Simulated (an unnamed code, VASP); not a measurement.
**One calculation of Ta, two programs**

```
Ta
1.0
     4.63308    0.00000    0.00000
    -2.31654    4.01236    0.00000
     0.00000    0.00000    4.79821
Ta
4
Direct
  0.00000 0.00000 0.25000
  0.00000 0.00000 0.75000
  0.33333 0.66667 0.75000
  0.66667 0.33333 0.25000
```

Alike in both runs: functional PBE; k mesh 6 × 6 × 2; occupations gaussian, width 0.1 eV; no spin polarisation.

The unnamed code relaxed the structure, and its values are those at the end. VASP's run is a single point on that final structure, the one shown.

|  | VASP | unnamed code |
| --- | --- | --- |
| version | VASP 6.6.1 | unnamed code |
| potentials or method | VASP PAW PBE potentials, release 64 (Ta_pv) | scalar-relativistic, plane waves, PAW |
| plane-wave cutoff (eV) | 520 | 420 |
| valence electrons in the cell | 44 | 52 |

VASP gave:

```
gap on the k mesh at the Fermi level (eV) : none
pressure (GPa)                            : 0.2
```

Which values does the unnamed code return?

gap on the k mesh at the Fermi level (eV): none; pressure (GPa): -0.1.

A gap of «none» marks a metal or a gap that the smearing closes. The functional is the same, so the differences come from potentials, cutoffs and numerics. VASP's potentials hold 44 valence electrons a cell and the unnamed code's 52, so a difference there can come from the potentials and not from the codes.

The k mesh is coarse, so the values compare programs but aren't converged. Spin-orbit coupling is off throughout.
